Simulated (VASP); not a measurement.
# ZrTeSe in VASP: further runs

ZrTeSe is run at these levels: LDA, r2SCAN; tasks: relaxation of cell and atoms.

Program: VASP 6.6.1. These are calculated values, not measurements. Logs are shortened: lines on timing, memory, paths and dates and some standing lists are left out, and cuts for length are marked.

### 1 The cell of the first run

The cell holds a slab with vacuum, 3 atoms: a = 3.870 Å, b = 3.870 Å, c = 31.086 Å, α = 90.00°, β = 90.00°, γ = 120.00°.

### 2 Relaxation of cell and atoms, LDA

The input, INCAR:

```
SYSTEM = ZrTeSe
ALGO = Normal
DIPOL = 0.5 0.5 0.290
EDIFF = 1E-7
EDIFFG = -0.005
ENCUT = 500
GGA_COMPAT = .False.
IBRION = 2
IDIPOL = 3
ISIF = 3
ISMEAR = -1
LASPH = .True.
LATTICE_CONSTRAINTS = .TRUE. .TRUE. .FALSE.
LCHARG = .False.
LDIPOL = .True.
LREAL = .False.
LWAVE = .False.
NELM = 120
NELMDL = -8
NELMIN = 4
NSW = 80
PREC = Accurate
SIGMA = 0.02
```

The input, KPOINTS:

```
k-points
0
Gamma
  12 12 1
  0 0 0
```

The input, POSCAR:

```
ZrTeSe
1.0
    3.8696581839      0.0000000000      0.0000000000
   -1.9348290919      3.3512222912      0.0000000000
    0.0000000000      0.0000000000     31.0863133048
Zr Se Te
1 1 1
Direct
    0.0000000000      0.0000000000      0.2939052998
    0.3333333333      0.6666666667      0.3419576816
    0.6666666667      0.3333333333      0.2326864583
```

Potentials or basis: VASP PAW LDA potentials, release 64 (Zr_sv, Se, Te).

Started as:

```bash
> cat potpaw_LDA.64/Zr_sv/POTCAR potpaw_LDA.64/Se/POTCAR potpaw_LDA.64/Te/POTCAR > POTCAR
> mpirun -np 1 vasp_std > vasp.out
```

OUTCAR:

```text
SYSTEM = ZrTeSe
   EDIFF = 1E-7
   EDIFFG = -0.005
   ENCUT = 500
   IBRION = 2
   ISIF = 3
   ISMEAR = -1
   LASPH = .True.
   LREAL = .False.
   NELM = 120
   NELMDL = -8
   NELMIN = 4
   NSW = 80
   PREC = Accurate

 ion  position               nearest neighbor table
   1  0.000  0.000  0.294-   2 2.69   2 2.69   2 2.69   3 2.93   3 2.93   3 2.93
   2  0.333  0.667  0.342-   1 2.69   1 2.69   1 2.69
   3  0.667  0.333  0.233-   1 2.93   1 2.93   1 2.93

  LATTYP: Found a hexagonal cell.
 ALAT       =     3.8696581839
 C/A-ratio  =     8.0333486389

  Lattice vectors:

 A1 = (   3.8696581839,   0.0000000000,   0.0000000000)
 A2 = (  -1.9348290919,   3.3512222912,   0.0000000000)
 A3 = (   0.0000000000,   0.0000000000,  31.0863133048)

Analysis of symmetry for initial positions (statically):
=====================================================================
 Subroutine PRICEL returns:
 Original cell was already a primitive cell.

 Routine SETGRP: Setting up the symmetry group for a
 hexagonal supercell.

 Subroutine GETGRP returns: Found  6 space group operations
 (whereof  6 operations were pure point group operations)
 out of a pool of 24 trial point group operations.

The static configuration has the point symmetry C_3v.

Analysis of symmetry for dynamics (positions and initial velocities):
=====================================================================
 Subroutine PRICEL returns:
 Original cell was already a primitive cell.

 Routine SETGRP: Setting up the symmetry group for a
 hexagonal supercell.

 Subroutine GETGRP returns: Found  6 space group operations
 (whereof  6 operations were pure point group operations)
 out of a pool of 24 trial point group operations.

The dynamic configuration has the point symmetry C_3v.

 Subroutine INISYM returns: Found  6 space group operations
 (whereof  6 operations are pure point group operations),
 and found     1 'primitive' translations

----------------------------------------------------------------------------------------

                                     Primitive cell

  volume of cell :     403.1299

  direct lattice vectors                    reciprocal lattice vectors
     3.869658184  0.000000000  0.000000000     0.258420758  0.149199294  0.000000000
    -1.934829092  3.351222291  0.000000000     0.000000000  0.298398588  0.000000000
     0.000000000  0.000000000 31.086313305     0.000000000  0.000000000  0.032168498

  length of vectors
     3.869658184  3.869658184 31.086313305     0.298398588  0.298398588  0.032168498

  position of ions in fractional coordinates (direct lattice)
     0.000000000  0.000000000  0.293905300
     0.333333333  0.666666667  0.341957682
     0.666666667  0.333333333  0.232686458

  ion indices of the primitive-cell ions
   primitive index   ion index
                 1           1
                 2           2
                 3           3

----------------------------------------------------------------------------------------

 KPOINTS: k-points

Automatic generation of k-mesh.
 Grid dimensions read from file:
 generate k-points for:   12   12    1

 Generating k-lattice:

  Cartesian coordinates                     Fractional coordinates (reciprocal lattice)
     0.021535063  0.012433275  0.000000000     0.083333333  0.000000000  0.000000000
[... 43 lines left out ...]
 SYSTEM =  ZrTeSe
   PREC   = accura    normal or accurate (medium, high low for compatibility)
   ISTART =      0    job   : 0-new  1-cont  2-samecut
   ICHARG =      2    charge: 1-file 2-atom 10-const
   ISPIN  =      1    spin polarized calculation?
   LNONCOLLINEAR =      F non collinear calculations
   LSORBIT =      F    spin-orbit coupling
   LASPH  =      T    aspherical Exc in radial PAW
   ENCUT  =  500.0 eV  36.75 Ry    6.06 a.u.   7.06  7.06 56.68*2*pi/ulx,y,z
   NELM   =    120;   NELMIN=  4; NELMDL= -8     # of ELM steps
   EDIFF  = 0.1E-06   stopping-criterion for ELM
   LREAL  =      F    real-space projection
   EDIFFG = -.5E-02   stopping-criterion for IOM
   NSW    =     80    number of steps for IOM
   IBRION =      2    ionic relax: 0-MD 1-quasi-New 2-CG
   NFREE  =      1    steps in history (QN), initial steepest desc. (CG)
   ISIF   =      3    stress and relaxation
   ISYM   =      2    0-nonsym 1-usesym 2-fastsym
   POTIM  = 0.5000    time-step for ionic-motion
   TEBEG  =    0.0;   TEEND  =   0.0 temperature during run
   PSTRESS=    0.0 pullay stress
   NELECT =      24.0000    total number of electrons
   NUPDOWN=      -1.0000    fix difference up-down
   EMIN   =  10.00;   EMAX   =-10.00  energy-range for DOS
   EFERMI =   0.00;   METHOD = LEGACY
   ISMEAR =    -1;   SIGMA  =   0.02  broadening in eV -4-tet -1-fermi 0-gaus
   EFERMI_NEDOS =   21; number of points for ismear=-14 and -15
   IALGO  =     38    algorithm
   IMIX   =      4    mixing-type and parameters
     AMIX     =   0.40;   BMIX     =  1.00
     AMIX_MAG =   1.60;   BMIX_MAG =  1.00
  volume/ion in A,a.u.               =     134.38       906.82
  Fermi-wavevector in a.u.,A,eV,Ry     =   0.639239  1.207987  5.559709  0.408627
  Thomas-Fermi vector in A             =   1.704848
   LORBIT       =      0    0 simple, 1 ext, 2 COOP (PROOUT), +10 PAW based schemes
   GGA     = CA    functional components
   LHFCALC =     F    Hartree Fock is set to
   AEXX    =    0.0000 exact exchange contribution
   IVDW    =     0    specifies the selected vdW correction
   LEPSILON=     F    determine dielectric tensor
   LRPA    =     F    only Hartree local field effects (RPA)
 conjugate gradient relaxation of ions
 non-spin polarized calculation
  energy-cutoff  :      500.00
  volume of cell :      403.13
 maximum number of plane-waves:     10271
   NGX = 15   NGY = 15   NGZ =113

--------------------------------------- Ionic step        1  -------------------------------------------

 number of electron      24.0000000 magnetization

 Free energy of the ion-electron system (eV)
  ---------------------------------------------------
  ext. energy  EPLUGINS =         0.00000000
  ---------------------------------------------------
  free energy    TOTEN  =       -20.34986957 eV

  energy without entropy =      -20.34846600  energy(sigma->0) =      -20.34916779

------------------------ aborting loop because EDIFF is reached ----------------------------------------

  FORCE on cell =-STRESS in cart. coord.  units (eV):
  Direction    XX          YY          ZZ          XY          YZ          ZX
  --------------------------------------------------------------------------------------
  -------------------------------------------------------------------------------------
  Total       -2.1290814     -2.1290814     -1.9064072     -0.0000000      0.0000000      0.0000000
  in kB       -8.4617034     -8.4617034     -7.5767192     -0.0000000      0.0000000      0.0000000
  external PRESSURE =      -8.1667087 kB  Pullay stress =       0.0000000 kB
[... 55 lines left out ...]
  FREE ENERGIE OF THE ION-ELECTRON SYSTEM (eV)
  ---------------------------------------------------
  free  energy   TOTEN  =       -20.3951513479 eV

  energy  without entropy=      -20.3933446892  energy(sigma->0) =      -20.39424802

 dipolmoment           0.000000      0.000000     -0.000099 electrons x Angstroem

--------------------------------------- Ionic step        3  -------------------------------------------

 number of electron      24.0000001 magnetization

------------------------ aborting loop because EDIFF is reached ----------------------------------------
[... 26 lines left out ...]
  FREE ENERGIE OF THE ION-ELECTRON SYSTEM (eV)
  ---------------------------------------------------
  free  energy   TOTEN  =       -20.4104250585 eV

  energy  without entropy=      -20.4077741279  energy(sigma->0) =      -20.40909959

[... ionic steps 4 to 9 ...]

--------------------------------------- Ionic step       10  -------------------------------------------

 number of electron      24.0000001 magnetization

------------------------ aborting loop because EDIFF is reached ----------------------------------------

 vacuum level on the upper side and lower side of the slab       (xc-potential included)         0.011        -0.036

  FORCE on cell =-STRESS in cart. coord.  units (eV):
  Direction    XX          YY          ZZ          XY          YZ          ZX
  --------------------------------------------------------------------------------------
  -------------------------------------------------------------------------------------
  Total        0.0014982      0.0014982      0.0322020      0.0000000      0.0000000      0.0000000
  in kB        0.0062935      0.0062935      0.1352714      0.0000000      0.0000000      0.0000000
  external PRESSURE =       0.0492861 kB  Pullay stress =       0.0000000 kB
[... 61 lines left out ...]
--------------------------------------- Ionic step       12  -------------------------------------------

 number of electron      24.0000001 magnetization

 dipolmoment           0.000000      0.000000      0.002987 electrons x Angstroem

 Free energy of the ion-electron system (eV)
  ---------------------------------------------------
  ext. energy  EPLUGINS =         0.00000000
  ---------------------------------------------------
  free energy    TOTEN  =       -20.41127781 eV

  energy without entropy =      -20.40962828  energy(sigma->0) =      -20.41045305

 E-fermi :  -2.7858     XC(G=0):  -2.4411

 val. band max:       -2.8077686034   @ k =   0.4167   0.0000   0.0000
 cond. band min:      -2.7413959283   @ k =   0.0833   0.0000   0.0000
 fundamental gap:      0.0663726751
 Fermi energy:        -2.7858475519

 k-point     1 :       0.0000    0.0000    0.0000
  band No.  band energies     occupation
      1     -51.9641      2.00000
      2     -30.1883      2.00000
      3     -30.0955      2.00000
      4     -30.0955      2.00000
      5     -16.0946      2.00000
      6     -14.2280      2.00000
[... 340 lines left out ...]
      5     -15.3641      2.00000
      6     -13.0500      2.00000
[... 8 lines left out ...]
     15      -0.9128      0.00000
     16       0.9993      0.00000

------------------------ aborting loop because EDIFF is reached ----------------------------------------

 vacuum level on the upper side and lower side of the slab       (xc-potential included)        -0.062        -0.102

  FORCE on cell =-STRESS in cart. coord.  units (eV):
  Direction    XX          YY          ZZ          XY          YZ          ZX
  --------------------------------------------------------------------------------------
  -------------------------------------------------------------------------------------
  Total        0.0063755      0.0063755     -0.0008614      0.0000000      0.0000000      0.0000000
  in kB        0.0268100      0.0268100     -0.0036225      0.0000000      0.0000000      0.0000000
  external PRESSURE =       0.0166658 kB  Pullay stress =       0.0000000 kB
[... 18 lines left out ...]
  FREE ENERGIE OF THE ION-ELECTRON SYSTEM (eV)
  ---------------------------------------------------
  free  energy   TOTEN  =       -20.4112778128 eV

  energy  without entropy=      -20.4096282836  energy(sigma->0) =      -20.41045305

 reached required accuracy - stopping structural energy minimisation

 vacuum level on the upper side and lower side of the slab         2.286         2.245
```

It took 15 min on 1 thread of Intel Xeon 6975P-C (Granite Rapids), shared host; peak memory 0.47 GiB.

Results:

- Free energy: -20.4113 eV
- Relaxed cell: a = 3.762 Å, b = 3.762 Å, c = 31.086 Å, α = 90.00°, β = 90.00°, γ = 120.00°
- Space group after relaxing (to 0.1 Å): P3m1 (No. 156)
- Energy gained by relaxing: 20.5 meV/atom
- Ionic steps: 12
- Largest force after relaxing: 0.004 eV/Å
- Band gap on the k mesh: zero (bands 12 and 13 overlap by 0.57 eV)

Forces on the atoms (eV/Å):
```
Zr   0.000  0.000 -0.002
Se   0.000  0.000  0.004
Te   0.000  0.000 -0.003
```

The path:
```
step  energy change (eV)  largest force (eV/Å)  pressure (GPa)  volume (Å³)
   1              0.0000                0.5613           -0.82       403.13
   2             -0.0453                0.3941            0.48       376.00
   3             -0.0606                0.0456            0.00       384.77
   4             -0.0605                0.0595            0.02       384.41
   5             -0.0607                0.0265            0.00       384.51
   6             -0.0607                0.0194           -0.02       384.59
   7             -0.0609                0.0222           -0.02       384.16
   8             -0.0612                0.0352           -0.01       382.88
   9             -0.0612                0.0601            0.02       380.33
  10             -0.0613                0.0500            0.00       381.41
  11             -0.0614                0.0054            0.00       381.03
  12             -0.0614                0.0043            0.00       381.00
```

Final structure:
```xyz
3
Lattice="3.7619 0.0000 0.0000 -1.8810 3.2579 0.0000 0.0000 0.0000 31.0863" Properties=species:S:1:pos:R:3 pbc="T T T"
Zr    0.0000    0.0000    9.1355
Se    0.0000    2.1720   10.6281
Te    1.8810    1.0860    7.2364
```

Caveat: the relaxation moved the vacuum too, so the length across it says nothing of the material; spin-orbit coupling is left out, which moves the levels of the heavy elements.

### 3 Relaxation of cell and atoms, r2SCAN

POSCAR is that of step 2.

The input, INCAR.step1:

```
PREC = Accurate
ENCUT = 550
ISMEAR = -1
SIGMA = 0.02
LREAL = False
LASPH = True
NELM = 120
LDIPOL = True
IDIPOL = 3
DIPOL = 0.5 0.5 0.290
GGA = PE
ALGO = Normal
EDIFF = 1E-5
LWAVE = True
LCHARG = False
GGA_COMPAT = False
IBRION = 2
ISIF = 3
EDIFFG = -0.005
NELMIN = 4
NSW = 100
NELMDL = -8
LATTICE_CONSTRAINTS = .TRUE. .TRUE. .FALSE.
```

The input, INCAR.step2:

```
PREC = Accurate
ENCUT = 550
EDIFF = 1E-7
ISMEAR = -1
SIGMA = 0.02
LREAL = False
LASPH = True
NELM = 120
ALGO = Normal
ISIF = 3
LWAVE = False
LCHARG = False
LDIPOL = True
IDIPOL = 3
DIPOL = 0.5 0.5 0.290
METAGGA = R2SCAN
LMIXTAU = True
IBRION = 2
NSW = 80
EDIFFG = -0.005
ISTART = 1
GGA_COMPAT = False
NELMIN = 4
LATTICE_CONSTRAINTS = .TRUE. .TRUE. .FALSE.
```

The input, KPOINTS:

```
regular mesh
0
Gamma
  12 12 1
```

Potentials or basis: VASP PAW PBE potentials, release 64 (Zr_sv, Se, Te).

Started as:

```bash
> cat potpaw_PBE.64/Zr_sv/POTCAR potpaw_PBE.64/Se/POTCAR potpaw_PBE.64/Te/POTCAR > POTCAR
> cp INCAR.step1 INCAR
> mpirun -np 1 vasp_std > vasp.out
> cp INCAR.step2 INCAR
> mpirun -np 1 vasp_std > vasp.out
```

Run time: 2.1 h. Hardware: 1 thread of Intel Xeon 6975P-C (Granite Rapids), shared host; peak memory 0.78 GiB.

It converged, with:

| Item | Value |
| --- | --- |
| Free energy | -66.3768 eV |
| Relaxed cell | a = 3.922 Å, b = 3.922 Å, c = 31.086 Å, α = 90.00°, β = 90.00°, γ = 120.00° |
| Space group after relaxing (to 0.1 Å) | P3m1 (No. 156) |
| Energy gained by relaxing | 5.3 meV/atom |
| Ionic steps | 10 |
| Band gap on the k mesh | 0.21 eV (least direct gap 0.70 eV) |

Forces on the atoms (eV/Å):
```
Zr   0.000  0.000  0.001
Se   0.000  0.000 -0.003
Te   0.000  0.000  0.002
```

Step by step:
```tsv
step	energy change (eV)	largest force (eV/Å)	pressure (GPa)	volume (Å³)
1	0.0000	0.2594	-0.01	403.13
2	-0.0069	0.2162	-0.08	407.56
3	-0.0101	0.2836	-0.18	414.19
4	-0.0134	0.1879	-0.11	414.71
5	-0.0147	0.1614	-0.04	415.17
6	-0.0147	0.1622	-0.02	415.28
7	-0.0157	0.0659	0.00	414.40
8	-0.0157	0.0118	0.01	413.92
9	-0.0157	0.0089	0.01	413.88
10	-0.0158	0.0029	0.00	414.14
```

Final structure:
```
Zr Se Te
1.0
     3.92213    0.00000    0.00000
    -1.96107    3.39667    0.00000
     0.00000    0.00000   31.08631
Zr Se Te
1 1 1
Direct
  0.00000 0.00000 0.29378
  0.33333 0.66667 0.34050
  0.66667 0.33333 0.23426
```

Levels at points of the mesh, in eV from the valence-band top:
```csv
k point,band 10,band 11,band 12,band 13,band 14,band 15
"(0.00, 0.00, 0.00)",-1.67,0.00,0.00,0.70,0.70,1.39
"(0.50, 0.00, 0.00)",-3.02,-2.00,-1.28,0.21,2.07,2.39
```

Caveat: the relaxation moved the vacuum too, so the length across it says nothing of the material; semilocal functionals underestimate gaps, and a narrow one can read as zero; the PAW data sets were made with another functional, which shifts forces and pressure a little; spin-orbit coupling is left out, which moves the levels of the heavy elements.

The gap in the log of VASP goes by the Fermi energy; the results here count the filled bands.